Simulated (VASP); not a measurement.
HfO2:

```
Hf O
1.0
     0.00000    2.54881    2.54881
     2.54881    0.00000    2.54881
     2.54881    2.54881    0.00000
Hf O
1 2
Direct
  0.06884 0.95367 0.95352
  0.31884 0.20367 0.20352
  0.61232 0.84267 0.84296
```

```yaml
Program: VASP 6.6.1
Task: relaxation of cell and atoms
Functional: PBE
Potentials_or_basis: VASP PAW PBE potentials, release 64 (Hf_pv, O)
Cutoff: 600 eV
k_mesh: 8 × 8 × 8
Occupations: gaussian, width 0.05 eV
Spin: no spin polarisation
```

At the start: pressure 54.5 GPa; volume 11.04 Å³/atom.

Question: Where does the relaxation end?

Answer: Over 23 steps the energy falls by 1488.2 meV/atom and the volume is 10.86 Å³/atom (-1.6 %); space group Cm (No. 8, to 0.1 Å) before, Fm-3m (No. 225, to 0.1 Å).

Step by step:
```csv
step,energy change (eV),largest force (eV/Å),pressure (GPa),volume (Å³)
1,0.0000,16.8971,54.53,33.12
2,-0.8512,2.4287,-33.02,53.15
3,-1.8418,1.8606,-29.99,49.10
4,-2.2958,1.7558,-28.51,46.72
5,-3.2949,2.5140,-21.89,39.67
6,-3.4474,3.7807,-10.72,36.33
7,-3.4629,3.2801,-15.42,37.33
8,-3.4664,3.4357,-13.99,36.98
9,-4.2246,1.2768,2.00,33.08
10,-4.2271,1.3097,3.99,32.84
11,-4.3812,0.5365,-1.42,33.15
12,-4.3859,0.6122,-2.20,33.21
13,-4.4425,0.3425,0.44,32.64
14,-4.4511,0.2893,2.57,32.32
15,-4.4578,0.2454,-2.26,32.91
16,-4.4596,0.1971,-0.84,32.72
17,-4.4633,0.1306,0.03,32.59
18,-4.4636,0.1363,0.41,32.55
19,-4.4644,0.0454,-0.32,32.63
20,-4.4644,0.0438,-0.33,32.64
21,-4.4645,0.0161,0.32,32.55
22,-4.4646,0.0178,0.10,32.58
23,-4.4646,0.0096,0.00,32.59
```

Final structure:
```
Hf O
1.0
     0.00208    2.53353    2.53353
     2.53652   -0.00206    2.53486
     2.53652    2.53485   -0.00206
Hf O
1 2
Direct
  0.99990 0.00023 0.00023
  0.24993 0.24996 0.24996
  0.75017 0.74981 0.74981
```

The PBE cell relaxation behind this (3 atoms in its input) took 22 min of wall time on one MPI rank of AMD EPYC 9R14 (Zen 4). The command was `mpirun -np 1 vasp_std > vasp.out`. The host was shared with other jobs.
